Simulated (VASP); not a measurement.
Wanted: the native input for a VASP 6.6.1 run.

* Task: single point
* Functional: PBE
* Potentials or basis: VASP PAW PBE potentials, release 64 (Li_sv, H)
* Cutoff: 750 eV
* k mesh: 14 × 14 × 14
* Occupations: gaussian, width 0.02 eV
* Spin: no spin polarisation
* Dipole correction: no
* Further INCAR settings: ALGO = Normal; EDIFF = 1e-06; NBANDS = 9

The structure of LiH lies in POSCAR:

```
LiH
1.0
    0.0000000000      2.0038120600      2.0038120600
    2.0038120600      0.0000000000      2.0038120600
    2.0038120600      2.0038120600      0.0000000000
Li H
1 1
Direct
    0.0000000000      0.0000000000      0.0000000000
    0.5000000000      0.5000000000      0.5000000000
```

These files were run (other wordings do the same):

INCAR

```
  ALGO = Normal
  EDIFF = 1E-6
  ENCUT = 750
  GGA = PE
  GGA_COMPAT = False
  ISIF = 2
  ISMEAR = 0
  LASPH = True
  LCHARG = False
  LREAL = False
  LWAVE = False
  NBANDS = 9
  NELM = 120
  PREC = Accurate
  SIGMA = 0.02
```

KPOINTS

```
k-points
0
Gamma
  14 14 14
```

Potentials or basis: VASP PAW PBE potentials, release 64 (Li_sv, H).

Run with:

```sh
$ cat potpaw_PBE.64/Li_sv/POTCAR potpaw_PBE.64/H/POTCAR > POTCAR
$ mpirun -np 1 vasp_std > vasp.out
```

It gave:

```json
{"Pressure": "-0.2 GPa", "Band gap on the k mesh": "2.98 eV"}
```

It took 18 s on 1 thread of Intel Xeon 8481C, on a shared host, peak memory 0.16 GiB.
